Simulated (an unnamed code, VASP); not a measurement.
**ScGa3Te: VASP beside the unnamed code**

Contents of INCAR:

```
PREC     = Accurate       # precision mode
ENCUT    = 600            # plane-wave cutoff, eV
EDIFF    = 1E-6           # SCF threshold, eV
ISMEAR   = 0              # smearing method
SIGMA    = 0.1            # smearing width, eV
LREAL    = False          # projectors in reciprocal space
LASPH    = True           # aspherical terms in the spheres
NELM     = 100            # most SCF steps
ALGO     = Normal         # electronic algorithm
ISIF     = 3              # what is computed and relaxed
LWAVE    = False          # write WAVECAR
LCHARG   = False          # write CHGCAR
GGA      = PE             # functional
IBRION   = 2              # ionic algorithm
NSW      = 90             # ionic steps
EDIFFG   = -0.04          # ionic threshold
```

KPOINTS

```
Automatic mesh
0
Gamma
  6 6 4
```

Contents of POSCAR:

```
ScGa3Te
1.0
    4.6267260800      0.0000000000      0.0000000000
   -2.3133630400      4.0068623200      0.0000000000
    0.0000000000      0.0000000000      5.7510514700
Sc Ga Te
1 3 1
Direct
    0.0000000000      0.0000000000      0.5000000000
    0.5000000000      0.0000000000      0.5000000000
    0.0000000000      0.5000000000      0.5000000000
    0.5000000000      0.5000000000      0.5000000000
    0.0000000000      0.0000000000      0.0000000000
```

Input for the unnamed code:

```yaml
crystal:
  lattice:
    - [4.62672608, 0.0, 0.0]
    - [-2.31336304, 4.00686232, 0.0]
    - [0.0, 0.0, 5.75105147]
  atoms:
    - { symbol: Sc, position: [0.0, 0.0, 0.5] }
    - { symbol: Ga, position: [0.5, 0.0, 0.5] }
    - { symbol: Ga, position: [0.0, 0.5, 0.5] }
    - { symbol: Ga, position: [0.5, 0.5, 0.5] }
    - { symbol: Te, position: [0.0, 0.0, 0.0] }
basis:
  ecutwfc: 420
kpoints:
  mp_grid: { grid: [6, 6, 4] }
hamiltonian:
  xc: pbe
scf:
  occupations: { method: gaussian, width: 0.1 }
  lower_state_search: "off"
output:
  forces: true
  stress: true
  eigenvalues: true
relax:
  adjacent_minimum: "off"
  f_tol: 0.04
  max_steps: 70
  cell: { stress_tol: 0.4 }
```

Alike in both runs: task relaxation of cell and atoms; functional PBE; k mesh 6 × 6 × 4; occupations gaussian, width 0.1 eV; no spin polarisation.

|  | VASP | unnamed code |
| --- | --- | --- |
| version | VASP 6.6.1 | unnamed code |
| potentials or method | VASP PAW PBE potentials, release 64 (Sc_sv, Ga_d, Te) | scalar-relativistic, plane waves, PAW |
| plane-wave cutoff (eV) | 600 | 420 |
| valence electrons in the cell | 56 | 66 |

|  | VASP | unnamed code | unnamed code less VASP |
| --- | --- | --- | --- |
| gap on the k mesh at the Fermi level, each at its own relaxed structure (eV) | none | none | - |
| relaxed volume (Å³/atom) | 30.27 | 30.25 | -0.015 |
| relaxed length of the cell vector where the two differ most in proportion (Å) | 5.494 | 5.498 | +0.0039 |

A gap of «none» marks a metal or a gap that the smearing closes. VASP's potentials hold 56 valence electrons a cell and the unnamed code's 66, so a difference there can come from the potentials and not from the codes.

Spin-orbit coupling is off throughout. Noted on VASP's run: the volume moved by over 15 %.

Time and hardware:

- unnamed code: 79 s of wall time on 1 thread of an Arm Neoverse V1, started by `dft run input.yaml --threads 1 --pin off --max-ram 2560MiB --backend cpu --events-out ev --progress --plain --runs-dir out`.

Each run was timed once on a host shared with other jobs, which can slow it. The unnamed code's time covers its whole relaxation, of 10 steps. The unnamed code was a development build. These times show the scale of the cost.
